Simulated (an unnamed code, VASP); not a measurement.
# Na in VASP and in the unnamed code

```
Na
1.0
    -2.11184    2.11184    2.11184
     2.11184   -2.11184    2.11184
     2.11184    2.11184   -2.11184
Na
1
Direct
  0.00000 0.00000 0.00000
```

Alike in both runs: functional r2SCAN; k mesh 18 × 18 × 18; occupations fermi-dirac, width 0.1 eV; no spin polarisation.

The unnamed code relaxed the structure, and its values are those at the end. VASP's run is a single point on that final structure, the one shown.

|  | VASP | unnamed code |
| --- | --- | --- |
| version | VASP 6.6.1 | unnamed code |
| potentials or method | VASP PAW PBE potentials, release 64 (Na_pv) | PAW with the unnamed code's default frozen-core files, scalar-relativistic |
| plane-wave cutoff (eV) | 550 | 500 |
| valence electrons in the cell | 7 | 9 |

The unnamed code gave:

| Item | Value |
| --- | --- |
| pressure (GPa) | 0.0 |

Estimate VASP's values.

pressure (GPa): 0.1.

VASP's potentials were made for PBE, not for r2SCAN. VASP's potentials hold 7 valence electrons a cell and the unnamed code's 9, so a difference there can come from the potentials and not from the codes.

Time and hardware:

|  | VASP | unnamed code |
| --- | --- | --- |
| wall time | not given | 18 s |
| run on | 1 core | 1 thread |
| processor | Intel Xeon 6975P-C (Granite Rapids) | Intel Xeon Platinum 8488C (Sapphire Rapids) |
| launch command | `mpirun -np 1 vasp_std > vasp.out` | `dft run input.yaml --threads 1 --pin off --max-ram 3072MiB --backend cpu --events-out ev --progress --plain --runs-dir out` |

Each time is that of a single run on a shared host, so it is rough. The unnamed code's time covers its whole relaxation, of 4 steps. The unnamed code was a development build.
